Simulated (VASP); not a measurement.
A run of VASP 6.6.1 is set up as follows.

File INCAR:

```
SYSTEM = B32N33
PREC = Accurate
ENCUT = 520
EDIFF = 1E-6
ISMEAR = -1
SIGMA = 0.05
LREAL = Auto
LASPH = .True.
NELM = 120
ALGO = Normal
ISIF = 2
LWAVE = .False.
LCHARG = .False.
GGA = PS
NBANDS = 168
NELECT = 264.0
ISYM = 0
GGA_COMPAT = .False.
```

The input KPOINTS:

```
Automatic mesh
0
Gamma
  1 1 1
  0.25 0.25 0.25
```

POSCAR

```
B32N33
1.0
    7.2115910000      0.0000000000      0.0000000000
    0.0000000000      7.2115910000      0.0000000000
    0.0000000000      0.0000000000      7.2115910000
B N
32 33
Direct
    0.9973430000      0.9994320000      0.9997210000
    0.0028410000      0.0045960000      0.4986220000
    0.0028740000      0.4983200000      0.0048890000
    0.0035910000      0.4960810000      0.4963830000
    0.4998340000      0.9978570000      0.9981370000
    0.4985360000      0.9965610000      0.5018130000
    0.4985660000      0.5015400000      0.9968630000
    0.4700090000      0.4951400000      0.4952780000
    0.2516460000      0.2510750000      0.9992750000
    0.2465220000      0.2462570000      0.4982430000
    0.2457740000      0.7522150000      0.0044910000
    0.2451870000      0.7545540000      0.4959320000
    0.7494150000      0.2529710000      0.9972900000
    0.7505380000      0.2540790000      0.5010840000
    0.7506670000      0.7492480000      0.9962910000
    0.7791170000      0.7558360000      0.4946510000
    0.2516080000      0.9990000000      0.2514200000
    0.2456740000      0.0042510000      0.7525740000
    0.2464660000      0.4979340000      0.2465220000
    0.2452640000      0.4956910000      0.7548930000
    0.7494000000      0.9969450000      0.2533550000
    0.7506560000      0.9959850000      0.7496190000
    0.7505420000      0.5007690000      0.2543920000
    0.7790600000      0.4941550000      0.7563860000
    0.9969020000      0.2510160000      0.2514310000
    0.0023900000      0.2454200000      0.7528420000
    0.0023490000      0.7524710000      0.2457760000
    0.0026570000      0.7543240000      0.7547600000
    0.4989510000      0.2527350000      0.2531070000
    0.4980410000      0.2533820000      0.7493790000
    0.4980330000      0.7489960000      0.2537400000
    0.4695660000      0.7557680000      0.7559700000
    0.1250980000      0.1256690000      0.1259970000
    0.1249930000      0.1257500000      0.6258340000
    0.1249950000      0.6255040000      0.1260310000
    0.1250830000      0.6256740000      0.6260000000
    0.6250960000      0.1256950000      0.1260500000
    0.6250640000      0.1255430000      0.6259650000
    0.6250750000      0.6256260000      0.1258700000
    0.5340190000      0.6260850000      0.6258650000
    0.3761800000      0.3750480000      0.1244400000
    0.3616350000      0.3649790000      0.6247970000
    0.3761910000      0.8763530000      0.1268050000
    0.3615720000      0.8862820000      0.6265790000
    0.8736860000      0.3750400000      0.1272770000
    0.8883800000      0.3650920000      0.6269730000
    0.8736860000      0.8763360000      0.1247480000
    0.8880570000      0.8861920000      0.6244380000
    0.3761670000      0.1241240000      0.3753840000
    0.3761750000      0.1264770000      0.8766720000
    0.3614970000      0.6244800000      0.3651850000
    0.3617150000      0.6262480000      0.8865260000
    0.8736530000      0.1269330000      0.3754070000
    0.8736830000      0.1244120000      0.8766660000
    0.8883540000      0.6266060000      0.3654370000
    0.8880560000      0.6240700000      0.8865870000
    0.1257250000      0.3723460000      0.3726860000
    0.1241870000      0.3722920000      0.8793250000
    0.1241300000      0.8790210000      0.3725980000
    0.1251700000      0.8786260000      0.8789830000
    0.6218340000      0.3802150000      0.3805180000
    0.6273100000      0.3799030000      0.8713180000
    0.6273610000      0.8709270000      0.3802660000
    0.6225030000      0.8711080000      0.8714280000
    0.7157340000      0.6246040000      0.6251590000
```

Potentials or basis: VASP PAW PBE potentials, release 64 (B, N).

Command:

```sh
$ cat potpaw_PBE.64/B/POTCAR potpaw_PBE.64/N/POTCAR > POTCAR
$ mpirun -np 1 vasp_std > vasp.out
```

(1) Estimate the largest force.

Results:

(1) 0.233 eV/Å.

Caveat: the cell carries a net charge on a neutralising background, which shifts energy and pressure; the PAW data sets were made with another functional, which shifts forces and pressure a little.

Time and hardware: the PBEsol single point behind this (65 atoms in its input) needed 10 min (wall time) on one MPI rank of Intel Xeon (Emerald Rapids). The host was shared, so the time is rough.
